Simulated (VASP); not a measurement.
TlZn6:

```
Zn Tl
1.0
     4.83720    0.00000    0.00000
     0.00000    4.83720    0.00000
     0.00000    0.00000    4.83720
Zn Tl
6 1
Direct
  0.20700 0.50000 0.50000
  0.50000 0.20700 0.50000
  0.79300 0.50000 0.50000
  0.50000 0.79300 0.50000
  0.50000 0.50000 0.20700
  0.50000 0.50000 0.79300
  0.00000 0.00000 0.00000
```

```yaml
Program: VASP 6.6.1
Task: relaxation of cell and atoms
Functional: PBE
Potentials_or_basis: VASP PAW PBE potentials, release 64 (Zn, Tl_d)
Cutoff: 500 eV
k_mesh: 4 × 4 × 4
Occupations: gaussian, width 0.1 eV
Spin: no spin polarisation
```

At the start: pressure 84.7 GPa; volume 16.17 Å³/atom.

Q: Where does the relaxation end?

A: Over 14 steps the energy falls by 2247.0 meV/atom and the volume is 32.07 Å³/atom (+98.4 %); space group Pm-3m (No. 221, to 0.05 Å).

The path:
```csv
step,energy change (eV),largest force (eV/Å),pressure (GPa),volume (Å³)
1,0.0000,11.5219,84.68,113.18
2,80.1174,141.1111,78.94,318.81
3,0.6378,26.3816,41.63,159.72
4,-1.8479,22.0648,43.53,147.28
5,-3.4656,15.5386,53.33,128.96
6,-15.0119,0.5297,-3.13,283.20
7,-15.4254,1.5887,0.59,220.36
8,-15.4902,1.1705,-0.70,235.82
9,-15.4896,1.2293,-0.51,233.25
10,-15.6327,0.8452,0.05,223.78
11,-15.6840,0.2967,1.00,212.94
12,-15.6856,0.3874,0.83,214.52
13,-15.7127,0.2347,0.49,218.21
14,-15.7293,0.0148,-0.02,224.51
```

Final structure:
```
Zn Tl
1.0
     6.07776    0.00000    0.00000
     0.00000    6.07776    0.00000
     0.00000    0.00000    6.07776
Zn Tl
6 1
Direct
  0.19386 0.50000 0.50000
  0.50000 0.19386 0.50000
  0.80614 0.50000 0.50000
  0.50000 0.80614 0.50000
  0.50000 0.50000 0.19386
  0.50000 0.50000 0.80614
  0.00000 0.00000 0.00000
```

Caveat: the volume moved by over 15 % at a fixed basis, so the end points are rough.

The PBE cell relaxation behind this (7 atoms in its input) needed 8.2 min (wall time) on one MPI rank of Intel Xeon Platinum 8559C (Emerald Rapids). Command: `mpirun -np 1 vasp_std > vasp.out`. The host was shared with other jobs.
